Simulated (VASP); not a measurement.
# BaO (Fm-3m) in VASP: single point with PBE

Aim: the single point of BaO with PBE.

All numbers are computed with VASP 6.6.1; they aren't measurements. Logs are shortened: lines on timing, memory, paths and dates and some standing lists are left out, and cuts for length are marked.

## 1. The cell of the first run

It takes space group Fm-3m (No. 225, cubic). The conventional cell has a = 5.751 Å, b = 5.751 Å, c = 5.751 Å, α = 90.00°, β = 90.00°, γ = 90.00°. Within 3.8 Å of Ba (site symmetry m-3m) lie 6 O at 2.88 Å. O (site symmetry m-3m) has 6 Ba at 2.88 Å within 3.8 Å.

## 2. Single point, PBE

Input file INCAR:

```
ALGO = Normal
EDIFF = 1E-6
ENCUT = 1340
GGA = PE
GGA_COMPAT = F
ISIF = 2
ISMEAR = 0
LASPH = T
LCHARG = F
LREAL = F
LWAVE = F
NBANDS = 15
NELM = 120
PREC = Accurate
SIGMA = 0.1
```

Input file KPOINTS:

```
k-points
0
Gamma
  6 6 6
```

Input file POSCAR:

```
BaO
1.0
    0.0000000000      2.8753253551      2.8753253551
    2.8753253551      0.0000000000      2.8753253551
    2.8753253551      2.8753253551      0.0000000000
Ba O
1 1
Direct
    0.0000000000      0.0000000000      0.0000000000
    0.5000000000      0.5000000000      0.5000000000
```

Potentials or basis: VASP PAW PBE potentials, release 64 (Ba_sv, O_h).

The run is started by

```
> cat potpaw_PBE.64/Ba_sv/POTCAR potpaw_PBE.64/O_h/POTCAR > POTCAR
> mpirun -np 1 vasp_std > vasp.out
```

OUTCAR:

```text
EDIFF = 1E-6
   ENCUT = 1340
   GGA = PE
   ISIF = 2
   ISMEAR = 0
   LASPH = T
   LREAL = F
   NELM = 120
   PREC = Accurate

 ion  position               nearest neighbor table
   1  0.000  0.000  0.000-   2 2.88   2 2.88   2 2.88   2 2.88   2 2.88   2 2.88
   2  0.500  0.500  0.500-   1 2.88   1 2.88   1 2.88   1 2.88   1 2.88   1 2.88

  LATTYP: Found a face centered cubic cell.
 ALAT       =     5.7506507102

  Lattice vectors:

 A1 = (   0.0000000000,   2.8753253551,   2.8753253551)
 A2 = (   2.8753253551,   0.0000000000,   2.8753253551)
 A3 = (   2.8753253551,   2.8753253551,   0.0000000000)

Analysis of symmetry for initial positions (statically):
=====================================================================
 Subroutine PRICEL returns:
 Original cell was already a primitive cell.

 Routine SETGRP: Setting up the symmetry group for a
 face centered cubic supercell.

 Subroutine GETGRP returns: Found 48 space group operations
 (whereof 48 operations were pure point group operations)
 out of a pool of 48 trial point group operations.

The static configuration has the point symmetry O_h .

Analysis of symmetry for dynamics (positions and initial velocities):
=====================================================================
 Subroutine PRICEL returns:
 Original cell was already a primitive cell.

 Routine SETGRP: Setting up the symmetry group for a
 face centered cubic supercell.

 Subroutine GETGRP returns: Found 48 space group operations
 (whereof 48 operations were pure point group operations)
 out of a pool of 48 trial point group operations.

The dynamic configuration has the point symmetry O_h .

 Subroutine INISYM returns: Found 48 space group operations
 (whereof 48 operations are pure point group operations),
 and found     1 'primitive' translations

----------------------------------------------------------------------------------------

                                     Primitive cell

  volume of cell :      47.5435

  direct lattice vectors                    reciprocal lattice vectors
     0.000000000  2.875325355  2.875325355    -0.173893364  0.173893364  0.173893364
     2.875325355  0.000000000  2.875325355     0.173893364 -0.173893364  0.173893364
     2.875325355  2.875325355  0.000000000     0.173893364  0.173893364 -0.173893364

  length of vectors
     4.066324113  4.066324113  4.066324113     0.301192142  0.301192142  0.301192142

  position of ions in fractional coordinates (direct lattice)
     0.000000000  0.000000000  0.000000000
     0.500000000  0.500000000  0.500000000

  ion indices of the primitive-cell ions
   primitive index   ion index
                 1           1
                 2           2

----------------------------------------------------------------------------------------

 KPOINTS: k-points

Automatic generation of k-mesh.
 Grid dimensions read from file:
 generate k-points for:    6    6    6

 Generating k-lattice:

  Cartesian coordinates                     Fractional coordinates (reciprocal lattice)
    -0.028982227  0.028982227  0.028982227     0.166666667  0.000000000  0.000000000
     0.028982227 -0.028982227  0.028982227     0.000000000  0.166666667  0.000000000
     0.028982227  0.028982227 -0.028982227     0.000000000  0.000000000  0.166666667

  Length of vectors
     0.050198690  0.050198690  0.050198690

  Shift w.r.t. Gamma in fractional coordinates (k-lattice)
     0.000000000  0.000000000  0.000000000

 Subroutine IBZKPT returns following result:
 ===========================================

 Found     16 irreducible k-points:

 Following reciprocal coordinates:
            Coordinates               Weight
  0.000000  0.000000  0.000000      1.000000
  0.166667  0.000000  0.000000      8.000000
  0.333333  0.000000  0.000000      8.000000
  0.500000  0.000000  0.000000      4.000000
  0.166667  0.166667  0.000000      6.000000
  0.333333  0.166667  0.000000     24.000000
[... 8 lines left out ...]
 -0.333333  0.333333  0.166667     24.000000
 -0.333333  0.500000  0.166667     12.000000
   k-points           NKPTS =     16   k-points in BZ     NKDIM =     16   number of bands    NBANDS=     15
   number of dos      NEDOS =    301   number of ions     NIONS =      2
   total plane-waves  NPLWV = 125000
   dimension x,y,z NGX =    50 NGY =   50 NGZ =   50
   dimension x,y,z NGXF=   100 NGYF=  100 NGZF=  100
   ions per type =               1   1
   NGX,Y,Z   is equivalent  to a cutoff of  20.44, 20.44, 20.44 a.u.
   NGXF,Y,Z  is equivalent  to a cutoff of  40.88, 40.88, 40.88 a.u.
 SYSTEM =  unknown system
   PREC   = accura    normal or accurate (medium, high low for compatibility)
   ISTART =      0    job   : 0-new  1-cont  2-samecut
   ICHARG =      2    charge: 1-file 2-atom 10-const
   ISPIN  =      1    spin polarized calculation?
   LNONCOLLINEAR =      F non collinear calculations
   LSORBIT =      F    spin-orbit coupling
   LASPH  =      T    aspherical Exc in radial PAW
   ENCUT  = 1340.0 eV  98.49 Ry    9.92 a.u.  12.14 12.14 12.14*2*pi/ulx,y,z
   NELM   =    120;   NELMIN=  2; NELMDL= -5     # of ELM steps
   EDIFF  = 0.1E-05   stopping-criterion for ELM
   LREAL  =      F    real-space projection
   EDIFFG = 0.1E-04   stopping-criterion for IOM
   NSW    =      0    number of steps for IOM
   IBRION =     -1    ionic relax: 0-MD 1-quasi-New 2-CG
   NFREE  =      0    steps in history (QN), initial steepest desc. (CG)
   ISIF   =      2    stress and relaxation
   ISYM   =      2    0-nonsym 1-usesym 2-fastsym
   POTIM  = 0.5000    time-step for ionic-motion
   TEBEG  =    0.0;   TEEND  =   0.0 temperature during run
   PSTRESS=    0.0 pullay stress
   NELECT =      16.0000    total number of electrons
   NUPDOWN=      -1.0000    fix difference up-down
   EMIN   =  10.00;   EMAX   =-10.00  energy-range for DOS
   EFERMI =   0.00;   METHOD = LEGACY
   ISMEAR =     0;   SIGMA  =   0.10  broadening in eV -4-tet -1-fermi 0-gaus
   EFERMI_NEDOS =   21; number of points for ismear=-14 and -15
   IALGO  =     38    algorithm
   IMIX   =      4    mixing-type and parameters
     AMIX     =   0.40;   BMIX     =  1.00
     AMIX_MAG =   1.60;   BMIX_MAG =  1.00
  volume/ion in A,a.u.               =      23.77       160.42
  Fermi-wavevector in a.u.,A,eV,Ry     =   1.138722  2.151873 17.642518  1.296689
  Thomas-Fermi vector in A             =   2.275426
   LORBIT       =      0    0 simple, 1 ext, 2 COOP (PROOUT), +10 PAW based schemes
   GGA     = PE    functional components
   LHFCALC =     F    Hartree Fock is set to
   AEXX    =    0.0000 exact exchange contribution
   IVDW    =     0    specifies the selected vdW correction
   LEPSILON=     F    determine dielectric tensor
   LRPA    =     F    only Hartree local field effects (RPA)
 non-spin polarized calculation
 Gauss-broadening in eV      SIGMA  =   0.10
  energy-cutoff  :     1340.00
  volume of cell :       47.54
 maximum number of plane-waves:      5346
 NGX is ok and might be reduce to    50

 number of electron      16.0000000 magnetization

 Free energy of the ion-electron system (eV)
  ---------------------------------------------------
  ext. energy  EPLUGINS =         0.00000000
  ---------------------------------------------------
  free energy    TOTEN  =       -11.77210426 eV

  energy without entropy =      -11.77210426  energy(sigma->0) =      -11.77210426

 E-fermi :   1.7807     XC(G=0):  -9.1134

 val. band max:        1.3211565901   @ k =   0.5000   0.5000   0.0000
 cond. band min:       3.6110543364   @ k =   0.5000   0.5000   0.0000
 fundamental gap:      2.2898977463
 Fermi energy:         1.7807313514

 k-point     1 :       0.0000    0.0000    0.0000
  band No.  band energies     occupation
      1     -24.6561      2.00000
      2     -13.3815      2.00000
      3      -9.3538      2.00000
      4      -9.3538      2.00000
      5      -9.3538      2.00000
      6       1.2370      2.00000
      7       1.2370      2.00000
      8       1.2370      2.00000
      9       4.4120      0.00000
     10       6.0215      0.00000
     11       6.0215      0.00000
     12       6.0215      0.00000
     13       8.0183      0.00000
     14       8.0183      0.00000
     15      11.1691      0.00000

 k-point     2 :       0.1667    0.0000    0.0000
  band No.  band energies     occupation
      1     -24.6180      2.00000
      2     -13.5040      2.00000
      3      -9.4032      2.00000
      4      -9.3784      2.00000
      5      -9.3784      2.00000
      6       0.7355      2.00000
      7       0.9669      2.00000
      8       0.9669      2.00000
      9       5.3852      0.00000
     10       5.8930      0.00000
     11       6.4634      0.00000
     12       6.4634      0.00000
     13       8.5803      0.00000
     14       8.5803      0.00000
     15      12.5735      0.00000

 k-point     3 :       0.3333    0.0000    0.0000
  band No.  band energies     occupation
      1     -24.5402      2.00000
      2     -13.7498      2.00000
      3      -9.4932      2.00000
      4      -9.4264      2.00000
      5      -9.4264      2.00000
      6       0.0250      2.00000
      7       0.5047      2.00000
      8       0.5047      2.00000
      9       5.8787      0.00000
     10       7.5063      0.00000
     11       7.5063      0.00000
     12       7.5694      0.00000
     13       9.8708      0.00000
     14       9.8708      0.00000
     15      14.3402      0.00000

 k-point     4 :       0.5000    0.0000    0.0000
  band No.  band energies     occupation
      1     -24.5004      2.00000
      2     -13.8729      2.00000
      3      -9.5342      2.00000
      4      -9.4498      2.00000
      5      -9.4498      2.00000
      6      -0.2660      2.00000
      7       0.3017      2.00000
      8       0.3017      2.00000
      9       6.1030      0.00000
     10       8.1263      0.00000
     11       8.1263      0.00000
     12       8.8768      0.00000
     13      10.9931      0.00000
     14      10.9931      0.00000
     15      13.9249      0.00000
[... 163 lines left out ...]
 k-point    14 :       0.5000    0.3333    0.1667
  band No.  band energies     occupation
      1     -24.4918      2.00000
      2     -13.6684      2.00000
      3      -9.8228      2.00000
      4      -9.8091      2.00000
      5      -9.4687      2.00000
      6       0.3995      2.00000
      7       0.6167      2.00000
      8       1.1402      2.00000
      9       5.0756      0.00000
     10       7.0190      0.00000
     11       8.0118      0.00000
     12       8.7849      0.00000
     13       9.9453      0.00000
     14      11.4624      0.00000
     15      13.3554      0.00000

 k-point    15 :      -0.3333    0.3333    0.1667
  band No.  band energies     occupation
      1     -24.4662      2.00000
      2     -13.6767      2.00000
      3      -9.9502      2.00000
      4      -9.9501      2.00000
      5      -9.4355      2.00000
      6       0.2949      2.00000
      7       0.9208      2.00000
      8       0.9593      2.00000
      9       6.0021      0.00000
     10       6.2319      0.00000
     11       8.1115      0.00000
     12       9.3582      0.00000
     13      10.4972      0.00000
     14      12.2328      0.00000
     15      12.9259      0.00000

 k-point    16 :      -0.3333    0.5000    0.1667
  band No.  band energies     occupation
      1     -24.4554      2.00000
      2     -13.5690      2.00000
      3     -10.2578      2.00000
      4      -9.9370      2.00000
      5      -9.5075      2.00000
      6       0.6036      2.00000
      7       1.2041      2.00000
      8       1.2434      2.00000
      9       4.7410      0.00000
     10       7.2739      0.00000
     11       7.5039      0.00000
     12      10.1806      0.00000
     13      10.3780      0.00000
     14      12.4047      0.00000
     15      12.7168      0.00000

------------------------ aborting loop because EDIFF is reached ----------------------------------------

  FORCE on cell =-STRESS in cart. coord.  units (eV):
  Direction    XX          YY          ZZ          XY          YZ          ZX
  --------------------------------------------------------------------------------------
  -------------------------------------------------------------------------------------
  Total       -1.2528683     -1.2528683     -1.2528683      0.0000000      0.0000000     -0.0000000
  in kB      -42.2206619    -42.2206619    -42.2206619      0.0000000      0.0000000     -0.0000000
  external PRESSURE =     -42.2206619 kB  Pullay stress =       0.0000000 kB

 VOLUME and BASIS-vectors are now :
 -----------------------------------------------------------------------------
  energy-cutoff  :     1340.00
  volume of cell :       47.54
      direct lattice vectors                 reciprocal lattice vectors
     0.000000000  2.875325355  2.875325355    -0.173893364  0.173893364  0.173893364
     2.875325355  0.000000000  2.875325355     0.173893364 -0.173893364  0.173893364
     2.875325355  2.875325355  0.000000000     0.173893364  0.173893364 -0.173893364

 POSITION                                       TOTAL-FORCE (eV/Angst)
 -----------------------------------------------------------------------------------
      0.00000      0.00000      0.00000        -0.000000     -0.000000     -0.000000
      2.87533      2.87533      2.87533         0.000000      0.000000      0.000000
 -----------------------------------------------------------------------------------
    total drift:                                0.000000     -0.000000      0.000000

  FREE ENERGIE OF THE ION-ELECTRON SYSTEM (eV)
  ---------------------------------------------------
  free  energy   TOTEN  =       -11.7721042625 eV

  energy  without entropy=      -11.7721042625  energy(sigma->0) =      -11.77210426
```

It took 49 s on 1 thread of Intel Xeon Platinum 8259CL at 2.50GHz (Skylake/Cascade Lake), shared host; peak memory 0.37 GiB.

Results:

```
Free energy            : -11.7721 eV
Pressure               : -4.2 GPa
Band gap on the k mesh : 2.29 eV
```

Levels at points of the mesh, in eV from the valence-band top:
```csv
k point,band 6,band 7,band 8,band 9,band 10,band 11
"(0.00, 0.00, 0.00)",-0.08,-0.08,-0.08,3.09,4.70,4.70
"(0.50, 0.00, 0.00)",-1.59,-1.02,-1.02,4.78,6.81,6.81
"(0.50, 0.50, 0.00)",-0.01,-0.01,0.00,2.29,5.54,8.37
```

Caveat: the cell stands under tension; spin-orbit coupling is left out, which moves the levels of the heavy elements. A k mesh can miss the band edges.
